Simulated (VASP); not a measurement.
Crystal: Ni.

```
Ni
1.0
     3.95407    0.00000    0.00000
    -1.97704    3.42433    0.00000
     0.00000    0.00000    2.42385
Ni
3
Cartesian
  0.0000 0.0000 0.0000
  0.0000 2.2829 1.2119
  1.9770 1.1414 1.2119
```

```yaml
Program: VASP 6.6.1
Task: relaxation of cell and atoms
Functional: RPBE
Potentials_or_basis: VASP PAW PBE potentials, release 64 (Ni)
Cutoff: 600 eV
k_mesh: 9 × 9 × 13
Occupations: fermi-dirac, width 0.1 eV
Spin: no spin polarisation
```

At the start: pressure 7.9 GPa; volume 10.94 Å³/atom.

Question: Where does the relaxation end?

Answer: Over 4 steps the energy falls by 13.4 meV/atom and the volume is 11.40 Å³/atom (+4.2 %); space group P6/mmm (No. 191, to 0.05 Å).

The path:
| step | energy change (eV) | largest force (eV/Å) | pressure (GPa) | volume (Å³) |
| --- | --- | --- | --- | --- |
| 1 | 0.0000 | 0.0000 | 7.92 | 32.82 |
| 2 | -0.0174 | 0.0000 | -5.59 | 35.45 |
| 3 | -0.0392 | 0.0000 | -0.35 | 34.28 |
| 4 | -0.0403 | 0.0000 | 0.01 | 34.20 |

Final structure:
```
CELL_PARAMETERS angstrom
4.03313 0.00000 0.00000
-2.01656 3.49279 0.00000
0.00000 0.00000 2.42764
ATOMIC_POSITIONS crystal
Ni 0.00000 0.00000 0.00000
Ni 0.33333 0.66667 0.50000
Ni 0.66667 0.33333 0.50000
```

Caveat: the PAW data sets were made with another functional, which shifts forces and pressure a little; the run has no spin polarisation.

The RPBE cell relaxation behind this (3 atoms in its input) took 2.5 min of wall time on one MPI rank of AMD EPYC 7R13. Launch command: `mpirun -np 1 vasp_std > vasp.out`. The host was shared with other jobs, which can slow a run.
